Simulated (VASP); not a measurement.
Wanted: the native input for a VASP 6.6.1 run.

* Task: single point
* Functional: PBE
* Potentials or basis: VASP PAW PBE potentials, release 64 (Fe)
* Cutoff: 520 eV
* k mesh: 14 × 14 × 1
* Occupations: fermi-dirac, width 0.1 eV
* Spin: collinear spin, ferromagnetic start
* Starting moments: [2.5, 2.5, 2.5] μB
* Dipole correction: yes
* Further INCAR settings: ALGO = Normal; EDIFF = 1e-06; NBANDS = 23

The structure of Fe lies in POSCAR:

```
Fe
1.0
    2.8313533356      0.0000000000      0.0000000000
    0.0000000000      2.8313533356      0.0000000000
    0.0000000000      0.0000000000     18.8314000000
Fe
3
Direct
    0.0000000000      0.0000000000      0.4251791201
    0.5000000000      0.5000000000      0.4999999480
    0.0000000000      0.0000000000      0.5748209320
```

The input as run:

INCAR

```
SYSTEM = Fe
PREC     = Accurate       ! precision mode
ENCUT    = 520            ! plane-wave cutoff, eV
EDIFF    = 1E-6           ! SCF threshold, eV
ISMEAR   = -1             ! smearing method
SIGMA    = 0.1            ! smearing width, eV
LREAL    = .False.        ! projectors in reciprocal space
LASPH    = .True.         ! aspherical terms in the spheres
NELM     = 150            ! most SCF steps
ALGO     = Normal         ! electronic algorithm
ISIF     = 2              ! what is computed and relaxed
LWAVE    = .False.        ! write WAVECAR
LCHARG   = .False.        ! write CHGCAR
ISPIN    = 2              ! spin polarisation
MAGMOM   = 2.5 2.5 2.5    ! initial moments
LORBIT   = 11             ! projections on sites
LMAXMIX  = 4              ! l up to which the mixer works
LDIPOL   = .True.       
IDIPOL   = 3            
DIPOL    = 0.5 0.5 0.500
GGA      = PE             ! functional
NBANDS   = 23             ! bands
```

KPOINTS

```
regular mesh
0
Gamma
  14 14 1
  0 0 0
```

Potentials or basis: VASP PAW PBE potentials, release 64 (Fe).

The run is started by

```console
$ cat potpaw_PBE.64/Fe/POTCAR > POTCAR
$ mpirun -np 1 vasp_std > vasp.out
```

It gave:

```json
{
 "Largest force": "0.018 eV/Å",
 "Net moment": "8.37 μB per cell",
 "Site moments": "Fe +2.92, +2.29 (each value once) μB",
 "Valence electrons inside the program's atomic spheres": "Fe 6.94, 7.28 (each value once)"
}
```

Run time: 5.3 min on 1 thread of Oxide Virtual Turin-like Processor (shared host), peak memory 0.38 GiB.
